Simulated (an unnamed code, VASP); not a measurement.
**GaCuC4N4: VASP beside the unnamed code**

The input INCAR:

```
ALGO = Normal
EDIFF = 1E-7
ENCUT = 520
GGA = PE
ISIF = 2
ISMEAR = 0
ISPIN = 2
LASPH = True
LCHARG = False
LMAXMIX = 4
LORBIT = 11
LREAL = False
LWAVE = False
MAGMOM = 0 1 0 0 0 0 0 0 0 0
NBANDS = 45
NELM = 150
PREC = Accurate
SIGMA = 0.1
```

The input KPOINTS:

```
k-points
0
Gamma
  4 4 4
```

Contents of POSCAR:

```
GaCuC4N4
1.0
    5.8583731800      0.0000000000      0.0000000000
    0.0000000000      5.8583731800      0.0000000000
    0.0000000000      0.0000000000      5.8583731800
Ga Cu C N
1 1 4 4
Direct
    0.0000000000      0.0000000000      0.0000000000
    0.5000000000      0.5000000000      0.5000000000
    0.1868532600      0.1868532600      0.1868532600
    0.1868532600      0.8131467400      0.8131467400
    0.8131467400      0.1868532600      0.8131467400
    0.8131467400      0.8131467400      0.1868532600
    0.3021582700      0.3021582700      0.3021582700
    0.3021582700      0.6978417300      0.6978417300
    0.6978417300      0.3021582700      0.6978417300
    0.6978417300      0.6978417300      0.3021582700
```

Input for the unnamed code:

```yaml
crystal:
  lattice:
    - [5.85837318, 0.0, 0.0]
    - [0.0, 5.85837318, 0.0]
    - [0.0, 0.0, 5.85837318]
  atoms:
    - { symbol: Ga, position: [0.0, 0.0, 0.0] }
    - { symbol: Cu, position: [0.5, 0.5, 0.5], spin: 1.0 }
    - { symbol: C, position: [0.18685326, 0.18685326, 0.18685326] }
    - { symbol: C, position: [0.18685326, 0.81314674, 0.81314674] }
    - { symbol: C, position: [0.81314674, 0.18685326, 0.81314674] }
    - { symbol: C, position: [0.81314674, 0.81314674, 0.18685326] }
    - { symbol: "N", position: [0.30215827, 0.30215827, 0.30215827] }
    - { symbol: "N", position: [0.30215827, 0.69784173, 0.69784173] }
    - { symbol: "N", position: [0.69784173, 0.30215827, 0.69784173] }
    - { symbol: "N", position: [0.69784173, 0.69784173, 0.30215827] }
basis:
  ecutwfc: 420
kpoints:
  mp_grid: { grid: [4, 4, 4] }
hamiltonian:
  xc: pbe
scf:
  occupations: { method: gaussian, width: 0.1 }
  lower_state_search: "off"
output:
  forces: true
  stress: true
  eigenvalues: true
  populations: true
magnetization:
  spin_polarized: true
```

Alike in both runs: task single point; functional PBE; k mesh 4 × 4 × 4; occupations gaussian, width 0.1 eV; collinear spin.

|  | VASP | unnamed code |
| --- | --- | --- |
| version | VASP 6.6.1 | unnamed code |
| potentials or method | VASP PAW PBE potentials, release 64 (Ga_d, Cu, C, N) | scalar-relativistic, plane waves, PAW |
| plane-wave cutoff (eV) | 520 | 420 |
| valence electrons in the cell | 60 | 68 |

|  | VASP | unnamed code | unnamed code less VASP |
| --- | --- | --- | --- |
| gap on the k mesh at the Fermi level (eV) | 3.08 | 3.07 | -0.008 |
| least direct gap on the mesh (eV) | 3.14 | 3.13 | -0.008 |
| pressure (GPa) | 0.8 | 0.5 | -0.34 |
| rms of the force components (eV/Å) | 0.618 | 0.784 | +0.1662 |
| net moment per atom (μB) | 0.00 | 0.00 | 0.000 |

Atom by atom the forces differ by 0.198 eV/Å (rms over components). With one functional, cell and mesh, what is left measures potentials, basis and numerics. VASP's potentials hold 60 valence electrons a cell and the unnamed code's 68, so a difference there can come from the potentials and not from the codes. The unnamed code's warnings: seeded moment not kept.

Noted on VASP's run: the standard files for N, O and F lose accuracy on very short bonds.

Time and hardware:

|  | VASP | unnamed code |
| --- | --- | --- |
| wall time | not given | 9.8 s |
| run on | 1 core | 1 thread |
| processor | virtual AMD Turin | AMD EPYC 9R45 (Zen 5) |
| launch command | `mpirun -np 1 vasp_std > vasp.out` | `dft run input.yaml --threads 1 --pin off --max-ram 2560MiB --backend cpu --events-out ev --progress --plain --runs-dir out` |

Each run was timed once on a shared host, so it is rough. A time includes anything else that the run computed. The unnamed code was a development build.
